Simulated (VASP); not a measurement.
BN: single point with r2SCAN

Crystal: BN.

```
B N
1.0
     2.61417    0.00000    0.00000
     0.00000    6.88650    0.00000
     0.00000    0.00000    4.28020
B N
4 4
Direct
  0.50000 0.00000 0.50115
  0.50000 0.50000 0.00115
  0.00000 0.00000 0.00115
  0.00000 0.50000 0.50115
  0.50000 0.00000 0.16555
  0.50000 0.50000 0.66555
  0.00000 0.00000 0.66555
  0.00000 0.50000 0.16555
```

This cell differs from its parent crystal: uniaxial strain along a: +4.5 %.

| Quantity | Value |
| --- | --- |
| Program | VASP 6.6.1 |
| Task | single point |
| Functional | r2SCAN |
| Potentials or basis | VASP PAW PBE potentials, release 64 (B, N) |
| Cutoff | 660 eV |
| k mesh | 10 × 4 × 6 |
| Occupations | gaussian, width 0.02 eV |
| Spin | no spin polarisation |
| Dipole correction | no |
| Further INCAR settings | ALGO = Normal; EDIFF = 1e-06; NBANDS = 26 |

```yaml
Pressure: -10.1 GPa
Largest_force: 0.184 eV/Å
Band_gap_on_the_k_mesh: 4.33 eV
```

Forces on the atoms (eV/Å):
```
B    0.000  0.000  0.184
B    0.000  0.000  0.184
B    0.000  0.000  0.184
B    0.000  0.000  0.184
N    0.000  0.000 -0.184
N    0.000  0.000 -0.184
N    0.000  0.000 -0.184
N    0.000  0.000 -0.184
```

Stress tensor (GPa, compression positive):
```
-33.14   0.00   0.00
  0.00  -0.14   0.00
  0.00   0.00   2.93
```

Levels at points of the mesh, in eV from the valence-band top:
| k point | band 12 | band 13 | band 14 | band 15 | band 16 | band 17 | band 18 | band 19 | band 20 | band 21 |
| --- | --- | --- | --- | --- | --- | --- | --- | --- | --- | --- |
| (0.00, 0.00, 0.00) | -1.78 | -1.42 | -1.41 | -1.28 | -0.25 | 4.32 | 5.14 | 6.44 | 8.61 | 8.79 |
| (0.50, 0.00, 0.00) | -6.11 | -1.98 | -1.98 | -0.97 | -0.97 | 5.98 | 5.98 | 6.40 | 6.40 | 10.33 |
| (0.00, 0.50, 0.00) | -1.80 | -1.41 | -1.41 | -0.79 | -0.79 | 5.21 | 5.21 | 7.36 | 7.36 | 8.78 |
| (0.50, 0.50, 0.00) | -6.17 | -1.48 | -1.48 | -1.48 | -1.48 | 6.07 | 6.07 | 6.07 | 6.07 | 11.82 |
| (0.00, 0.00, 0.50) | -3.68 | -3.63 | -3.63 | -2.83 | -2.83 | 6.96 | 6.96 | 8.71 | 8.71 | 9.64 |
| (0.50, 0.00, 0.50) | -4.09 | -1.29 | -1.29 | -1.29 | -1.29 | 5.17 | 5.17 | 5.17 | 5.17 | 10.19 |
| (0.00, 0.50, 0.50) | -3.73 | -3.66 | -3.66 | -3.66 | -3.66 | 8.19 | 8.19 | 8.19 | 8.19 | 9.73 |
| (0.50, 0.50, 0.50) | -4.09 | -1.24 | -1.24 | -1.24 | -1.24 | 4.91 | 4.91 | 4.91 | 4.91 | 10.47 |

It took 21 min on 1 thread of Oxide Virtual Turin-like Processor, with other jobs on the host, peak memory 0.29 GiB.

Caveat: the cell differs from its parent crystal (uniaxial strain along a: +4.5 %); the stress differs along the axes, from -33 to 3 GPa; the PAW data sets were made with another functional, which shifts forces and pressure a little. A k mesh can miss the band edges.
